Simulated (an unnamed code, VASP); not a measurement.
# B3C2 in VASP and in the unnamed code

```xyz
5
Lattice="1.2972 0.7490 6.0133 -1.2972 0.7490 6.0133 0.0000 -1.4979 6.0133" Properties=species:S:1:pos:R:3 pbc="T T T"
B     0.0000    0.0000    0.0000
B     0.0000    0.0000    3.7794
B     0.0000    0.0000   14.2606
C     0.0000    0.0000    7.2160
C     0.0000    0.0000   10.8240
```

Alike in both runs: task relaxation of cell and atoms; functional PBE; k mesh 6 × 6 × 6; occupations gaussian, width 0.1 eV; no spin polarisation.

|  | VASP | unnamed code |
| --- | --- | --- |
| version | VASP 6.6.1 | unnamed code |
| potentials or method | VASP PAW PBE potentials, release 64 (B_h, C_h) | scalar-relativistic, plane waves, PAW |
| plane-wave cutoff (eV) | 1300 | 420 |
| valence electrons in the cell | 17 | 17 |

The unnamed code gave:

```
gap on the k mesh at the Fermi level, each at its own relaxed structure (eV)  : none
relaxed volume (Å³/atom)                                                      : 8.77
relaxed length of the cell vector where the two differ most in proportion (Å) : 7.168
```

Estimate VASP's values.

gap on the k mesh at the Fermi level, each at its own relaxed structure (eV): none; relaxed volume (Å³/atom): 8.32; relaxed length of the cell vector where the two differ most in proportion (Å): 6.825.

A gap of «none» marks a metal or a gap that the smearing closes. One of these differences is far larger than is usual between the two programs; its cause wasn't traced.

The k mesh is coarse, so the values compare programs but aren't converged. Noted on VASP's run: the volume moved by over 15 %.

Time and hardware:

- unnamed code: 61 s of wall time on 1 thread of an Intel Xeon Platinum 8259CL (Skylake/Cascade Lake), started by `dft run input.yaml --threads 1 --pin off --max-ram 2560MiB --backend cpu --events-out ev --progress --plain --runs-dir out`.

Each run was timed once on a host shared with other jobs, which can slow it. The unnamed code's time covers its whole relaxation, of 20 steps. The unnamed code was a development build.
